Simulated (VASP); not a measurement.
# Zr (P6/mmm) in VASP: relaxation of cell and atoms with r2SCAN

Aim: the relaxation of cell and atoms of Zr with r2SCAN.

Program: VASP 6.6.1. These are calculated values, not measurements. Logs are shortened: lines on timing, memory, paths and dates and some standing lists are left out, and cuts for length are marked.

**1. The cell of the first run**

Symmetry: P6/mmm, No. 191, hexagonal system. Conventional cell: a = 5.042 Å, b = 5.042 Å, c = 3.149 Å, α = 90.00°, β = 90.00°, γ = 120.00°. Within 3.8 Å of Zr (site symmetry -6m2) lie 11 Zr at 2.91 to 3.31 Å. Zr (site symmetry 6/mmm) has 14 Zr at 3.15 to 3.31 Å within 4.1 Å.

This isn't the form of Zr at room conditions, which is hcp.

**2. Relaxation of cell and atoms, r2SCAN**

Contents of POSCAR:

```
Zr
1.0
    5.0423649889      0.0000000000      0.0000000000
   -2.5211824945      4.3668161755      0.0000000000
    0.0000000000      0.0000000000      3.1491838129
Zr
3
Direct
    0.6666666667      0.3333333333      0.5000000000
    0.3333333333      0.6666666667      0.5000000000
    0.0000000000      0.0000000000      0.0000000000
```

Contents of INCAR.step1:

```
ALGO     = Normal         # electronic algorithm
EDIFF    = 1E-5           # SCF threshold, eV
EDIFFG   = -0.005         # ionic threshold
ENCUT    = 550            # plane-wave cutoff, eV
GGA      = PE             # functional
GGA_COMPAT= F            
IBRION   = 2              # ionic algorithm
ISIF     = 3              # what is computed and relaxed
ISMEAR   = 0              # smearing method
KPAR     = 4            
LASPH    = T              # aspherical terms in the spheres
LCHARG   = F              # write CHGCAR
LREAL    = F              # projectors in reciprocal space
LWAVE    = T              # write WAVECAR
NELM     = 120            # most SCF steps
NELMIN   = 4            
NSW      = 100            # ionic steps
PREC     = Accurate       # precision mode
SIGMA    = 0.1            # smearing width, eV
```

Contents of INCAR.step2:

```
ALGO     = Normal         # electronic algorithm
EDIFF    = 1E-7           # SCF threshold, eV
EDIFFG   = -0.005         # ionic threshold
ENCUT    = 550            # plane-wave cutoff, eV
GGA_COMPAT= F            
IBRION   = 2              # ionic algorithm
ISIF     = 3              # what is computed and relaxed
ISMEAR   = 0              # smearing method
ISTART   = 1            
KPAR     = 4            
LASPH    = T              # aspherical terms in the spheres
LCHARG   = F              # write CHGCAR
LMIXTAU  = T            
LREAL    = F              # projectors in reciprocal space
LWAVE    = F              # write WAVECAR
METAGGA  = R2SCAN         # meta-GGA
NELM     = 120            # most SCF steps
NELMIN   = 4            
NSW      = 70             # ionic steps
PREC     = Accurate       # precision mode
SIGMA    = 0.1            # smearing width, eV
```

Contents of KPOINTS:

```
k-points
0
Gamma
  12 12 14
```

Potentials or basis: VASP PAW PBE potentials, release 64 (Zr_sv).

Run with:

```bash
> cat potpaw_PBE.64/Zr_sv/POTCAR > POTCAR
> cp INCAR.step1 INCAR
> mpirun -np 4 vasp_std > vasp.out
> cp INCAR.step2 INCAR
> mpirun -np 4 vasp_std > vasp.out
```

OUTCAR:

```text
EDIFF = 1E-7
   EDIFFG = -0.005
   ENCUT = 550
   IBRION = 2
   ISIF = 3
   ISMEAR = 0
   ISTART = 1
   LASPH = T
   LREAL = F
   METAGGA = R2SCAN
   NELM = 120
   NELMIN = 4
   NSW = 70
   PREC = Accurate

 ion  position               nearest neighbor table
   1  0.667  0.333  0.500-   2 2.91   2 2.91   2 2.91   3 3.31   3 3.31   3 3.31   3 3.31   3 3.31
                             3 3.31
   2  0.333  0.667  0.500-   1 2.91   1 2.91   1 2.91   3 3.31   3 3.31   3 3.31   3 3.31   3 3.31
                             3 3.31
   3  0.000  0.000  0.000-   1 3.31   2 3.31   1 3.31   2 3.31   2 3.31   2 3.31   1 3.31   1 3.31
                             1 3.31   1 3.31   2 3.31   2 3.31

  LATTYP: Found a hexagonal cell.
 ALAT       =     5.0423649889
 C/A-ratio  =     0.6245449942

  Lattice vectors:

 A1 = (   5.0423649889,   0.0000000000,   0.0000000000)
 A2 = (  -2.5211824945,   4.3668161755,   0.0000000000)
 A3 = (   0.0000000000,   0.0000000000,   3.1491838129)

Analysis of symmetry for initial positions (statically):
=====================================================================
 Subroutine PRICEL returns:
 Original cell was already a primitive cell.

 Routine SETGRP: Setting up the symmetry group for a
 hexagonal supercell.

 Subroutine GETGRP returns: Found 24 space group operations
 (whereof 24 operations were pure point group operations)
 out of a pool of 24 trial point group operations.

The static configuration has the point symmetry D_6h.

Analysis of symmetry for dynamics (positions and initial velocities):
=====================================================================
 Subroutine PRICEL returns:
 Original cell was already a primitive cell.

 Routine SETGRP: Setting up the symmetry group for a
 hexagonal supercell.

 Subroutine GETGRP returns: Found 24 space group operations
 (whereof 24 operations were pure point group operations)
 out of a pool of 24 trial point group operations.

The dynamic configuration has the point symmetry D_6h.

 Subroutine INISYM returns: Found 24 space group operations
 (whereof 24 operations are pure point group operations),
 and found     1 'primitive' translations

----------------------------------------------------------------------------------------

                                     Primitive cell

  volume of cell :      69.3421

  direct lattice vectors                    reciprocal lattice vectors
[... 99 lines left out ...]
   PSTRESS=    0.0 pullay stress
   NELECT =      36.0000    total number of electrons
   NUPDOWN=      -1.0000    fix difference up-down
   EMIN   =  10.00;   EMAX   =-10.00  energy-range for DOS
   EFERMI =   0.00;   METHOD = LEGACY
   ISMEAR =     0;   SIGMA  =   0.10  broadening in eV -4-tet -1-fermi 0-gaus
   EFERMI_NEDOS =   21; number of points for ismear=-14 and -15
   IALGO  =     38    algorithm
   IMIX   =      4    mixing-type and parameters
     AMIX     =   0.40;   BMIX     =  1.00
     AMIX_MAG =   1.60;   BMIX_MAG =  1.00
  volume/ion in A,a.u.               =      23.11       155.98
  Fermi-wavevector in a.u.,A,eV,Ry     =   1.315760  2.486425 23.554729  1.731224
  Thomas-Fermi vector in A             =   2.445920
   LORBIT       =      0    0 simple, 1 ext, 2 COOP (PROOUT), +10 PAW based schemes
   METAGGA = R2SCAN    functional components
   LHFCALC =     F    Hartree Fock is set to
   AEXX    =    0.0000 exact exchange contribution
   IVDW    =     0    specifies the selected vdW correction
   LEPSILON=     F    determine dielectric tensor
   LRPA    =     F    only Hartree local field effects (RPA)
 conjugate gradient relaxation of ions
 non-spin polarized calculation
 Gauss-broadening in eV      SIGMA  =   0.10
  energy-cutoff  :      550.00
  volume of cell :       69.34
 maximum number of plane-waves:      2058
 NGX is ok and might be reduce to    40

--------------------------------------- Ionic step        1  -------------------------------------------

 number of electron      36.0000000 magnetization

 Free energy of the ion-electron system (eV)
  ---------------------------------------------------
  ext. energy  EPLUGINS =         0.00000000
  ---------------------------------------------------
  free energy    TOTEN  =       -68.29096344 eV

  energy without entropy =      -68.27756788  energy(sigma->0) =      -68.28426566

------------------------ aborting loop because EDIFF is reached ----------------------------------------

  FORCE on cell =-STRESS in cart. coord.  units (eV):
  Direction    XX          YY          ZZ          XY          YZ          ZX
  --------------------------------------------------------------------------------------
  -------------------------------------------------------------------------------------
  Total       -0.0179819     -0.0179819      0.2063470      0.0000000      0.0000000      0.0000000
  in kB       -0.4154790     -0.4154790      4.7677282      0.0000000      0.0000000      0.0000000
  external PRESSURE =       1.3122567 kB  Pullay stress =       0.0000000 kB
[... 135 lines left out ...]
--------------------------------------- Ionic step        5  -------------------------------------------

 number of electron      36.0000000 magnetization

 Free energy of the ion-electron system (eV)
  ---------------------------------------------------
  ext. energy  EPLUGINS =         0.00000000
  ---------------------------------------------------
  free energy    TOTEN  =       -68.29124096 eV

  energy without entropy =      -68.27801558  energy(sigma->0) =      -68.28462827

 E-fermi :   9.0045     XC(G=0): -11.9853

 val. band max:        9.0036904336   @ k =   0.4167   0.0833   0.1429
 cond. band min:       9.0054228260   @ k =   0.4167   0.0000   0.1429
 fundamental gap:      0.0017323924
 Fermi energy:         9.0044696411

 k-point     1 :       0.0000    0.0000    0.0000
  band No.  band energies     occupation
      1     -41.6168      2.00000
      2     -41.3515      2.00000
      3     -41.1513      2.00000
      4     -19.0797      2.00000
      5     -19.0797      2.00000
      6     -19.0542      2.00000
[... 589 lines left out ...]
     21       9.9274      0.00000
     22      10.4207      0.00000

 [... further k-points ...]

------------------------ aborting loop because EDIFF is reached ----------------------------------------

  FORCE on cell =-STRESS in cart. coord.  units (eV):
  Direction    XX          YY          ZZ          XY          YZ          ZX
  --------------------------------------------------------------------------------------
  -------------------------------------------------------------------------------------
  Total       -0.0008879     -0.0008879      0.0002669      0.0000000      0.0000000     -0.0000000
  in kB       -0.0204903     -0.0204903      0.0061583      0.0000000      0.0000000     -0.0000000
  external PRESSURE =      -0.0116074 kB  Pullay stress =       0.0000000 kB
[... 18 lines left out ...]
  FREE ENERGIE OF THE ION-ELECTRON SYSTEM (eV)
  ---------------------------------------------------
  free  energy   TOTEN  =       -68.2912409581 eV

  energy  without entropy=      -68.2780155817  energy(sigma->0) =      -68.28462827

 reached required accuracy - stopping structural energy minimisation
```

OSZICAR.step1:

```text
N       E                     dE             d eps       ncg     rms          rms(c)
DAV:   1     0.380234074527E+03    0.38023E+03   -0.20431E+04  6696   0.171E+03
DAV:   2     0.171338938789E+01   -0.37852E+03   -0.37377E+03  7748   0.471E+02
DAV:   3    -0.252859217737E+02   -0.26999E+02   -0.26501E+02 12566   0.910E+01
DAV:   4    -0.266643943211E+02   -0.13785E+01   -0.13695E+01  9412   0.204E+01
DAV:   5    -0.266994722500E+02   -0.35078E-01   -0.35018E-01  9904   0.303E+00    0.181E+01
DAV:   6    -0.257444789721E+02    0.95499E+00   -0.16208E+00  7332   0.101E+01    0.722E+00
DAV:   7    -0.255608323060E+02    0.18365E+00   -0.10176E+00  9212   0.687E+00    0.142E+00
DAV:   8    -0.255640859104E+02   -0.32536E-02   -0.10942E-01  9304   0.211E+00    0.111E+00
DAV:   9    -0.255697290290E+02   -0.56431E-02   -0.66014E-02  9012   0.203E+00    0.300E-01
DAV:  10    -0.255671134236E+02    0.26156E-02   -0.17928E-02  8218   0.900E-01    0.470E-02
DAV:  11    -0.255671211519E+02   -0.77283E-05   -0.56726E-04  9050   0.157E-01    0.193E-02
DAV:  12    -0.255671236332E+02   -0.24813E-05   -0.33734E-05  6890   0.433E-02
   1 F= -.25567124E+02 E0= -.25559419E+02  d E =-.255671E+02
       N       E                     dE             d eps       ncg     rms          rms(c)
DAV:   1    -0.255675062330E+02   -0.38508E-03   -0.14067E-02  7184   0.112E+00    0.200E-01
DAV:   2    -0.255671538180E+02    0.35241E-03   -0.13912E-03  8300   0.311E-01    0.662E-02
DAV:   3    -0.255670661196E+02    0.87698E-04   -0.44485E-04  9790   0.151E-01    0.385E-02
DAV:   4    -0.255670792751E+02   -0.13156E-04   -0.58532E-05  7586   0.402E-02    0.190E-02
DAV:   5    -0.255670838344E+02   -0.45593E-05   -0.82363E-06  4100   0.207E-02
   2 F= -.25567084E+02 E0= -.25559371E+02  d E =0.397988E-04
```

Run time: 25 min. Hardware: 4 MPI ranks of Oxide Virtual Turin-like, shared host; peak memory 0.33 GiB.

Results:

```
Free energy                           : -68.2912 eV
Relaxed volume                        : 23.14 Å³/atom
Relaxed cell                          : a = 5.039 Å, b = 5.039 Å, c = 3.157 Å, α = 90.00°, β = 90.00°, γ = 120.00°
Space group after relaxing (to 0.1 Å) : P6/mmm (No. 191)
Energy gained by relaxing             : 0.1 meV/atom
Ionic steps                           : 5
Pressure after relaxing               : 0.0 GPa
Band gap on the k mesh                : zero (bands 18 and 19 overlap by 0.61 eV)
```

Step by step:
| step | energy change (eV) | largest force (eV/Å) | pressure (GPa) | volume (Å³) |
| --- | --- | --- | --- | --- |
| 1 | 0.0000 | 0.0000 | 0.13 | 69.34 |
| 2 | -0.0002 | 0.0000 | -0.15 | 69.53 |
| 3 | -0.0003 | 0.0000 | -0.08 | 69.48 |
| 4 | -0.0003 | 0.0000 | 0.04 | 69.39 |
| 5 | -0.0003 | 0.0000 | 0.00 | 69.43 |

Final structure:
```
CELL_PARAMETERS angstrom
5.03895 0.00000 0.00000
-2.51948 4.36386 0.00000
0.00000 0.00000 3.15729
ATOMIC_POSITIONS crystal
Zr 0.66667 0.33333 0.50000
Zr 0.33333 0.66667 0.50000
Zr 0.00000 0.00000 0.00000
```

Levels at points of the mesh, in eV from the Fermi level:
```tsv
k point	band 16	band 17	band 18	band 19	band 20	band 21
(0.00, 0.00, 0.00)	-0.64	-0.57	-0.57	-0.11	1.01	1.79
(0.50, 0.00, 0.00)	-0.64	-0.53	-0.48	0.03	0.80	1.20
(0.00, 0.00, 0.50)	-2.05	-2.05	-1.61	1.26	1.26	1.80
(0.50, 0.00, 0.50)	-1.59	-0.90	-0.64	0.40	1.00	1.12
```

Caveat: the PAW data sets were made with another functional, which shifts forces and pressure a little.
